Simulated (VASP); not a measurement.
# Al16ClO24 (a cell with a defect) in VASP: single point with PBE

Aim: the single point of Al16ClO24 (a cell with a defect) with PBE.

Everything below comes from runs of VASP 6.6.1. Logs are shortened: lines on timing, memory, paths and dates and some standing lists are left out, and cuts for length are marked.

## (1) The cell of the first run

The cell holds a defect, 41 atoms: a = 5.181 Å, b = 10.361 Å, c = 10.361 Å, α = 55.29°, β = 55.29°, γ = 55.29°.

## (2) Single point, PBE

Input file INCAR:

```
SYSTEM = Al16ClO24
ALGO = Normal
EDIFF = 1E-7
ENCUT = 520
GGA = PE
ISIF = 2
ISMEAR = -1
LASPH = .TRUE.
LCHARG = .TRUE.
LELF = .TRUE.
LREAL = Auto
LVHAR = .TRUE.
LWAVE = .FALSE.
NBANDS = 126
NELECT = 200.0
NELM = 80
PREC = Accurate
SIGMA = 0.01
```

Input file KPOINTS:

```
Automatic mesh
0
Gamma
  2 2 2
  0.5 0.5 0.5
```

Input file POSCAR:

```
Al16ClO24
1.0
    2.4039417600      1.3879164200      4.3742070900
   -4.8078835200      2.7758328500      8.7484141900
    0.0000000000     -5.5516656900      8.7484141900
Al O Cl
16 24 1
Direct
    0.6313348300      0.3261369100      0.3391683000
    0.8504714700      0.4313707400      0.4339572000
    0.1587930100      0.0709154900      0.0641307600
    0.3469673400      0.1759274600      0.1969448000
    0.6383013700      0.3098341100      0.7983515700
    0.8319202400      0.4261988700      0.9055735200
    0.1565965800      0.0751845300      0.5822896900
    0.3447951000      0.1813782700      0.7053211600
    0.6447037500      0.8305392600      0.3228484900
    0.8535572700      0.9340964000      0.4234181800
    0.1468135000      0.5747147400      0.0839657700
    0.3484499100      0.6770121600      0.1796718400
    0.6365555600      0.8175382400      0.8212238000
    0.8505461000      0.9149437900      0.9301914300
    0.1310602800      0.5860585000      0.5682738300
    0.3503255900      0.6868759400      0.6734136800
    0.4443189600      0.0302152700      0.3814641400
    0.9447927100      0.1337872700      0.2788144000
    0.0417379800      0.3677260700      0.2618281100
    0.7431527500      0.2221621000      0.0369539900
    0.2444897300      0.2764804400      0.4853541200
    0.5251998700      0.4724500500      0.1410786600
    0.4608826300     -0.0131746500      0.8877057100
    0.9654265900      0.1115981800      0.7877240300
   -0.0157676600      0.3992011500      0.7031155400
    0.7382591800      0.2204577500      0.5472166000
    0.3113534000      0.2407037400      0.8621496700
    0.5298759800      0.4864264500      0.6186102300
    0.4308726700      0.5323131600      0.3791332500
    0.9280947400      0.6318008200      0.2863915300
    0.0505937800      0.8810210500      0.2226938000
    0.7537482700      0.7117241100      0.0414426700
    0.2487378100      0.7893224800      0.4645183600
    0.5437443700      0.9846509900      0.1220927100
    0.4527642000      0.5803793100      0.8606702800
    0.9520113100      0.6362793200      0.7620622600
    0.0576850000      0.8796955200      0.7211096000
    0.7451973300      0.7324327800      0.5204191200
    0.2315182100      0.7800899200      0.9861703400
    0.5633007500      0.9696160300      0.6231849000
    1.1613756100      0.4004775900     -0.0047570100
```

Potentials or basis: VASP PAW PBE potentials, release 64 (Al, O, Cl).

On the command line:

```
$ cat potpaw_PBE.64/Al/POTCAR potpaw_PBE.64/O/POTCAR potpaw_PBE.64/Cl/POTCAR > POTCAR
$ mpirun -np 1 vasp_std > vasp.out
```

OUTCAR:

```text
SYSTEM = Al16ClO24
   EDIFF = 1E-7
   ENCUT = 520
   GGA = PE
   ISIF = 2
   ISMEAR = -1
   LASPH = .TRUE.
   LREAL = Auto
   NELECT = 200.0
   NELM = 80
   PREC = Accurate

 ion  position               nearest neighbor table
   1  0.631  0.326  0.339-  21 1.85  18 1.89  22 1.90  29 1.95  19 2.01  26 2.03   2 2.71  12 2.82
                             4 2.86   8 2.91  41 3.00   2 3.19  10 3.22
   2  0.850  0.431  0.434-  19 1.78  28 1.81  30 1.86  21 1.89  26 2.06  29 2.07   1 2.71  11 2.80
                             7 2.85  15 2.87   5 2.91   1 3.19   9 3.24
   3  0.159  0.071  0.064-  31 1.85  20 1.88  23 1.88  27 1.90  34 1.96  18 2.15  14 2.77  10 2.87
                             6 2.88   8 2.90   4 2.91  12 3.20   4 3.27
   4  0.347  0.176  0.197-  17 1.77  20 1.88  19 1.91  18 1.96  34 2.03  41 2.22   9 2.75   1 2.86
                             3 2.91   7 3.15   5 3.17  11 3.24   3 3.27
   5  0.638  0.310  0.798-  24 1.78  28 1.81  27 1.84  25 1.97  41 2.22  20 2.38   6 2.80   8 2.83
                             2 2.91  16 2.99   4 3.17  14 3.17   7 3.17   8 3.23   6 3.26
   6  0.832  0.426  0.906-  35 1.80  25 1.91  20 1.91  36 2.03  27 2.08  22 2.18  41 2.20  15 2.74
                             5 2.80  11 2.82   3 2.88   8 3.14  13 3.24   5 3.26  16 3.33
   7  0.157  0.075  0.582-  37 1.86  17 1.88  26 1.91  40 1.92  21 1.93  24 1.93  10 2.80  14 2.82
                             8 2.83   2 2.85   4 3.15   5 3.17  16 3.20   8 3.28
   8  0.345  0.181  0.705-  26 1.84  23 1.89  27 1.93  25 1.94  24 2.03  21 2.15  40 2.24   5 2.83
                             7 2.83  13 2.89   3 2.90   1 2.91   6 3.14   5 3.23  15 3.25   7 3.28
   9  0.645  0.831  0.323-  30 1.83  33 1.84  34 1.91  38 1.93  31 1.98  17 2.00  10 2.70   4 2.75
                            16 2.80  12 2.82  10 3.23   2 3.24  14 3.24
  10  0.854  0.934  0.423-  40 1.84  33 1.84  18 1.88  17 1.96  31 1.98  38 2.00   9 2.70  15 2.78
                             7 2.80   3 2.87  13 3.21   1 3.22   9 3.23
  11  0.147  0.575  0.084-  32 1.84  22 1.89  35 1.91  39 1.96  30 1.99  19 1.99  41 2.40  12 2.61
                            14 2.75   2 2.80   6 2.82   4 3.24  12 3.28  16 3.35
  12  0.348  0.677  0.180-  32 1.85  29 1.86  31 1.90  39 1.93  22 1.96  30 2.00  11 2.61   1 2.82
                             9 2.82  13 2.85  15 3.18   3 3.20  11 3.28
  13  0.637  0.818  0.821-  23 1.80  36 1.80  40 1.83  39 1.89  37 2.12  32 2.18  14 2.74  16 2.84
                            12 2.85   8 2.89  14 3.20  10 3.21   6 3.24
  14  0.851  0.915  0.930-  39 1.85  24 1.91  34 1.93  23 1.94  37 1.95  32 1.95  13 2.74  11 2.75
                             3 2.77   7 2.82   5 3.17  13 3.20   9 3.24   8 3.36
  15  0.131  0.586  0.568-  29 1.83  38 1.83  25 1.91  36 1.92  28 1.95  33 2.02   6 2.74  16 2.76
                            10 2.78   2 2.87  12 3.18  16 3.18   8 3.25
  16  0.350  0.687  0.673-  35 1.83  37 1.83  38 1.86  36 1.98  28 2.01  33 2.03  15 2.76   9 2.80
                            13 2.84   5 2.99  15 3.18   7 3.20   6 3.33  11 3.35
  17  0.444  0.030  0.381-   4 1.77   7 1.88  10 1.96   9 2.00
  18  0.945  0.134  0.279-  10 1.88   1 1.89   4 1.96   3 2.15
  19  0.042  0.368  0.262-   2 1.78   4 1.91  11 1.99   1 2.01  41 2.31
  20  0.743  0.222  0.037-   3 1.88   4 1.88   6 1.91   5 2.38
  21  0.244  0.276  0.485-   1 1.85   2 1.89   7 1.93   8 2.15
  22  0.525  0.472  0.141-  11 1.89   1 1.90  12 1.96   6 2.18
  23  0.461  0.987  0.888-  13 1.80   3 1.88   8 1.89  14 1.94
  24  0.965  0.112  0.788-   5 1.78  14 1.91   7 1.93   8 2.03
  25  0.984  0.399  0.703-   6 1.91  15 1.91   8 1.94   5 1.97
  26  0.738  0.220  0.547-   8 1.84   7 1.91   1 2.03   2 2.06
  27  0.311  0.241  0.862-   5 1.84   3 1.90   8 1.93   6 2.08  41 2.27
  28  0.530  0.486  0.619-   5 1.81   2 1.81  15 1.95  16 2.01
  29  0.431  0.532  0.379-  15 1.83  12 1.86   1 1.95   2 2.07
  30  0.928  0.632  0.286-   9 1.83   2 1.86  11 1.99  12 2.00
  31  0.051  0.881  0.223-   3 1.85  12 1.90  10 1.98   9 1.98
  32  0.754  0.712  0.041-  11 1.84  12 1.85  14 1.95  13 2.18
  33  0.249  0.789  0.465-  10 1.84   9 1.84  15 2.02  16 2.03
  34  0.544  0.985  0.122-   9 1.91  14 1.93   3 1.96   4 2.03
  35  0.453  0.580  0.861-   6 1.80  16 1.83  11 1.91
  36  0.952  0.636  0.762-  13 1.80  15 1.92  16 1.98   6 2.03
  37  0.058  0.880  0.721-  16 1.83   7 1.86  14 1.95  13 2.12
  38  0.745  0.732  0.520-  15 1.83  16 1.86   9 1.93  10 2.00
  39  0.232  0.780  0.986-  14 1.85  13 1.89  12 1.93  11 1.96
  40  0.563  0.970  0.623-  13 1.83  10 1.84   7 1.92   8 2.24
  41  0.161  0.400  0.995-   6 2.20   4 2.22   5 2.22  27 2.27  19 2.31  11 2.40   1 3.00

  LATTYP: Found a base centered monoclinic cell.
 ALAT       =    14.1357249055
 B/A-ratio  =     0.6802457681
 C/A-ratio  =     0.3664920511
 COS(beta)  =    -0.1016821385

  Lattice vectors:

 A1 = (   7.2118252800,  -1.3879164300,  -4.3742071000)
 A2 = (   2.4039417600,   6.9395821100,  -4.3742071000)
 A3 = (   2.4039417600,   1.3879164200,   4.3742070900)

Analysis of symmetry for initial positions (statically):
=====================================================================
 Subroutine PRICEL returns:
 Original cell was already a primitive cell.

 Routine SETGRP: Setting up the symmetry group for a
 base centered monoclinic supercell.

 Subroutine GETGRP returns: Found  1 space group operations
 (whereof  1 operations were pure point group operations)
[... 130 lines left out ...]

 Generating k-lattice:

  Cartesian coordinates                     Fractional coordinates (reciprocal lattice)
     0.103995864  0.060042040  0.038102144     0.500000000  0.000000000  0.000000000
    -0.051997932  0.030021020  0.019051072    -0.000000000  0.500000000  0.000000000
    -0.000000000 -0.060042040  0.019051072     0.000000000  0.000000000  0.500000000

  Length of vectors
     0.125983966  0.062991983  0.062991983

  Shift w.r.t. Gamma in fractional coordinates (k-lattice)
     0.500000000  0.500000000  0.500000000

 Subroutine IBZKPT returns following result:
 ===========================================

 Found      4 irreducible k-points:

 Following reciprocal coordinates:
            Coordinates               Weight
  0.250000  0.250000  0.250000      2.000000
 -0.250000  0.250000  0.250000      2.000000
  0.250000 -0.250000  0.250000      2.000000
 -0.250000 -0.250000  0.250000      2.000000
   k-points           NKPTS =      4   k-points in BZ     NKDIM =      4   number of bands    NBANDS=    126
   number of dos      NEDOS =    301   number of ions     NIONS =     41
   total plane-waves  NPLWV = 256000
   dimension x,y,z NGX =    40 NGY =   80 NGZ =   80
   dimension x,y,z NGXF=    80 NGYF=  160 NGZF=  160
   ions per type =              16  24   1
   NGX,Y,Z   is equivalent  to a cutoff of  12.84, 12.84, 12.84 a.u.
   NGXF,Y,Z  is equivalent  to a cutoff of  25.67, 25.67, 25.67 a.u.
 SYSTEM =  Al16ClO24
   PREC   = accura    normal or accurate (medium, high low for compatibility)
   ISTART =      0    job   : 0-new  1-cont  2-samecut
   ICHARG =      2    charge: 1-file 2-atom 10-const
   ISPIN  =      1    spin polarized calculation?
   LNONCOLLINEAR =      F non collinear calculations
   LSORBIT =      F    spin-orbit coupling
   LASPH  =      T    aspherical Exc in radial PAW
   ENCUT  =  520.0 eV  38.22 Ry    6.18 a.u.   9.63 19.27 19.27*2*pi/ulx,y,z
   NELM   =     80;   NELMIN=  2; NELMDL= -5     # of ELM steps
   EDIFF  = 0.1E-06   stopping-criterion for ELM
   LREAL  =      T    real-space projection
   EDIFFG = 0.1E-05   stopping-criterion for IOM
   NSW    =      0    number of steps for IOM
   IBRION =     -1    ionic relax: 0-MD 1-quasi-New 2-CG
   NFREE  =      0    steps in history (QN), initial steepest desc. (CG)
   ISIF   =      2    stress and relaxation
   ISYM   =      2    0-nonsym 1-usesym 2-fastsym
   POTIM  = 0.5000    time-step for ionic-motion
   TEBEG  =    0.0;   TEEND  =   0.0 temperature during run
   PSTRESS=    0.0 pullay stress
   NELECT =     200.0000    total number of electrons
   NUPDOWN=      -1.0000    fix difference up-down
   EMIN   =  10.00;   EMAX   =-10.00  energy-range for DOS
   EFERMI =   0.00;   METHOD = LEGACY
   ISMEAR =    -1;   SIGMA  =   0.01  broadening in eV -4-tet -1-fermi 0-gaus
   EFERMI_NEDOS =   21; number of points for ismear=-14 and -15
   IALGO  =     38    algorithm
   IMIX   =      4    mixing-type and parameters
     AMIX     =   0.40;   BMIX     =  1.00
     AMIX_MAG =   1.60;   BMIX_MAG =  1.00
  volume/ion in A,a.u.               =       8.54        57.65
  Fermi-wavevector in a.u.,A,eV,Ry     =   1.358164  2.566558 25.097435  1.844609
  Thomas-Fermi vector in A             =   2.485021
   LORBIT       =      0    0 simple, 1 ext, 2 COOP (PROOUT), +10 PAW based schemes
   GGA     = PE    functional components
   LHFCALC =     F    Hartree Fock is set to
   AEXX    =    0.0000 exact exchange contribution
   IVDW    =     0    specifies the selected vdW correction
   LEPSILON=     F    determine dielectric tensor
   LRPA    =     F    only Hartree local field effects (RPA)
 non-spin polarized calculation
  energy-cutoff  :      520.00
  volume of cell :      350.27
 maximum number of plane-waves:      9444
 NGX is ok and might be reduce to    40

 number of electron     200.0000007 magnetization

 Free energy of the ion-electron system (eV)
  ---------------------------------------------------
  ext. energy  EPLUGINS =         0.00000000
  ---------------------------------------------------
  free energy    TOTEN  =      -282.87981997 eV

  energy without entropy =     -282.87981997  energy(sigma->0) =     -282.87981997

 E-fermi :   8.1560     XC(G=0): -11.7969

 val. band max:        7.8440413746   @ k =   0.2500   0.2500   0.2500
 cond. band min:      13.0556586487   @ k =   0.2500   0.2500   0.2500
 fundamental gap:      5.2116172742
 Fermi energy:         8.1560459418

 k-point     1 :       0.2500    0.2500    0.2500
  band No.  band energies     occupation
      1     -12.7248      2.00000
      2     -11.8159      2.00000
      3     -11.7767      2.00000
      4     -11.5964      2.00000
      5     -11.5282      2.00000
      6     -11.3820      2.00000
[... 449 lines left out ...]
    111      16.0136      0.00000
    112      16.0575      0.00000
 [bands above 112 left out]

------------------------ aborting loop because EDIFF is reached ----------------------------------------

  FORCE on cell =-STRESS in cart. coord.  units (eV):
  Direction    XX          YY          ZZ          XY          YZ          ZX
  --------------------------------------------------------------------------------------
  -------------------------------------------------------------------------------------
  Total       45.6652748     39.2886772     39.7221235     -1.7765753     -6.3208995     -4.2654314
  in kB      208.8809429    179.7132717    181.6959308     -8.1263657    -28.9128981    -19.5108281
  external PRESSURE =     190.0967151 kB  Pullay stress =       0.0000000 kB

 VOLUME and BASIS-vectors are now :
 -----------------------------------------------------------------------------
  energy-cutoff  :      520.00
  volume of cell :      350.27
      direct lattice vectors                 reciprocal lattice vectors
     2.403941760  1.387916420  4.374207090     0.207991728  0.120084080  0.076204287
    -4.807883520  2.775832850  8.748414190    -0.103995864  0.060042040  0.038102144
     0.000000000 -5.551665690  8.748414190    -0.000000000 -0.120084080  0.038102144

 POSITION                                       TOTAL-FORCE (eV/Angst)
 -----------------------------------------------------------------------------------
     -0.05034     -0.10141      8.58195         0.004957     -0.000803     -0.015112
     -0.02950     -0.03139     11.29039        -0.007378     -0.000402      0.033265
      0.04078      0.06121      1.87603        -0.002969     -0.000933     -0.004732
     -0.01175     -0.12346      4.77975        -0.017214      0.026857      0.000997
      0.04479     -2.68622     12.48693         0.001219     -0.003467      0.022989
     -0.04923     -2.68975     15.28989        -0.000336     -0.010302      0.025811
[... 33 lines left out ...]
     -3.30766      0.01359     16.39848         0.003505      0.009846      0.001712
     -1.53751     -4.18962     12.91623        -0.004254     -0.033740     -0.001859
 -----------------------------------------------------------------------------------
    total drift:                                0.002911      0.000419     -0.000819

  FREE ENERGIE OF THE ION-ELECTRON SYSTEM (eV)
  ---------------------------------------------------
  free  energy   TOTEN  =      -282.8798199713 eV

  energy  without entropy=     -282.8798199713  energy(sigma->0) =     -282.87981997
```

Wall time 5.3 min (1 thread of AMD EPYC 9R45 (Zen 5), shared host); peak memory 0.55 GiB.

What came out:

* Free energy: -282.8798 eV
* Largest force: 0.084 eV/Å

Forces on the atoms (eV/Å):
```
Al   0.005 -0.001 -0.015
Al  -0.007  0.000  0.033
Al  -0.003 -0.001 -0.005
Al  -0.017  0.027  0.001
Al   0.001 -0.003  0.023
Al   0.000 -0.010  0.026
Al   0.007  0.001 -0.011
Al  -0.007  0.006 -0.047
Al   0.003  0.002 -0.006
Al  -0.016 -0.004  0.016
Al   0.017  0.007  0.010
Al  -0.006  0.009  0.000
Al  -0.006 -0.010 -0.014
Al  -0.003  0.011  0.019
Al   0.005 -0.012 -0.015
Al   0.006 -0.008  0.009
O    0.013 -0.012  0.003
O    0.003  0.010  0.005
O    0.015 -0.003 -0.034
O   -0.018  0.009 -0.004
O    0.008 -0.009  0.002
O    0.016 -0.012  0.001
O    0.007 -0.047  0.069
O    0.009 -0.006  0.009
O    0.003  0.010 -0.023
O   -0.015  0.009 -0.002
O   -0.005  0.019  0.038
O   -0.006  0.003 -0.005
O   -0.016  0.009  0.003
O   -0.009  0.009  0.000
O    0.009 -0.007 -0.008
O    0.012  0.020 -0.028
O    0.012 -0.002 -0.006
O   -0.009  0.013 -0.033
O   -0.017 -0.001  0.000
O   -0.001 -0.004  0.009
O    0.002  0.016 -0.012
O    0.001 -0.006 -0.005
O    0.007 -0.008 -0.001
O    0.004  0.010  0.002
Cl  -0.004 -0.034 -0.002
```

Caveat: the k points lie up to 0.61 Å⁻¹ apart; the cell carries a net charge on a neutralising background, which shifts energy and pressure; the cell is charged against a uniform background, so pressure and absolute levels hang on convention.
